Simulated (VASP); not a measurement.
A run of VASP 6.6.1 is set up as follows.

The input INCAR:

```
PREC = Accurate ; ENCUT = 500
EDIFF = 1E-6 ; ISMEAR = -1
SIGMA = 0.02 ; LREAL = F
LASPH = T ; NELM = 120
ALGO = Normal ; ISIF = 2
LWAVE = F ; LCHARG = T
GGA = CA ; LELF = T
LVHAR = T ; NBANDS = 20
GGA_COMPAT = F
```

The input KPOINTS:

```
Automatic mesh
0
Gamma
  6 6 6
```

POSCAR

```
PbSe2
1.0
    2.0150468078      1.1633878169      5.7137171036
   -2.0150468078      1.1633878169      5.7137171036
    0.0000000000     -2.3267756338      5.7137171036
Pb Se
1 2
Direct
    0.0000000000      0.0000000000      0.0000000000
    0.2362761235      0.2362761235      0.2362761235
    0.7637238765      0.7637238765      0.7637238765
```

Potentials or basis: VASP PAW LDA potentials, release 64 (Pb_d, Se).

Launch:

```console
$ cat potpaw_LDA.64/Pb_d/POTCAR potpaw_LDA.64/Se/POTCAR > POTCAR
$ mpirun -np 1 vasp_std > vasp.out
```

**Question.** What does it give for the largest force?

**Answer.** 0.204 eV/Å.

**Question.** Estimate the band gap on the k mesh.

**Answer.** Zero (bands 13 and 14 overlap by 0.62 eV).

**Question.** Estimate the pressure.

**Answer.** -2.0 GPa.

Forces on the atoms (eV/Å):
```
Pb   0.000  0.000  0.000
Se   0.000  0.000 -0.204
Se   0.000  0.000  0.204
```

Caveat: semilocal functionals underestimate gaps, and a narrow one can read as zero; spin-orbit coupling is left out, which moves the levels of the heavy elements.

Time and hardware: the LDA single point behind this (3 atoms in its input) needed 90 s of wall time on one MPI rank of Intel Xeon 8481C. The host was shared with other jobs.
